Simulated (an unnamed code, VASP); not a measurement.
AlN: VASP beside the unnamed code

```xyz
4
Lattice="3.1302 0.0000 0.0000 -1.5651 2.7109 0.0000 0.0000 0.0000 5.0180" Properties=species:S:1:pos:R:3 pbc="T T T"
Al   -0.2350    1.3629   -0.0467
Al    1.5546    1.1227    2.6319
N     0.0522    2.1677    2.0962
N     1.7585    0.7684    4.2004
```

Change from the starting cell: all atoms moved at random (sigma 0.22 Å a component).

Alike in both runs: task single point; functional PBE; k mesh 12 × 12 × 6; occupations gaussian, width 0.05 eV; no spin polarisation.

|  | VASP | unnamed code |
| --- | --- | --- |
| version | VASP 6.6.1 | unnamed code |
| potentials or method | VASP PAW PBE potentials, release 64 (Al, N) | scalar-relativistic, plane waves, PAW |
| plane-wave cutoff (eV) | 520 | 420 |
| valence electrons in the cell | 16 | 16 |

|  | VASP | unnamed code | unnamed code less VASP |
| --- | --- | --- | --- |
| gap on the k mesh at the Fermi level (eV) | 2.60 | 2.60 | +0.002 |
| least direct gap on the mesh (eV) | 2.61 | 2.61 | +0.004 |
| rms of the force components (eV/Å) | 6.410 | 6.383 | -0.0264 |

Atom by atom the forces differ by 0.029 eV/Å (rms over components).

Run times:

- unnamed code: 7.9 s of wall time on 2 threads of an AMD EPYC 7R43 (Zen 3), started by `dft run input.yaml --threads 2 --pin off --max-ram 5120MiB --backend cpu --events-out ev --progress --plain --runs-dir out`.

Each time is that of a single run on a shared host, so it is rough. A run may also have computed things that aren't shown. The unnamed code was a development build.
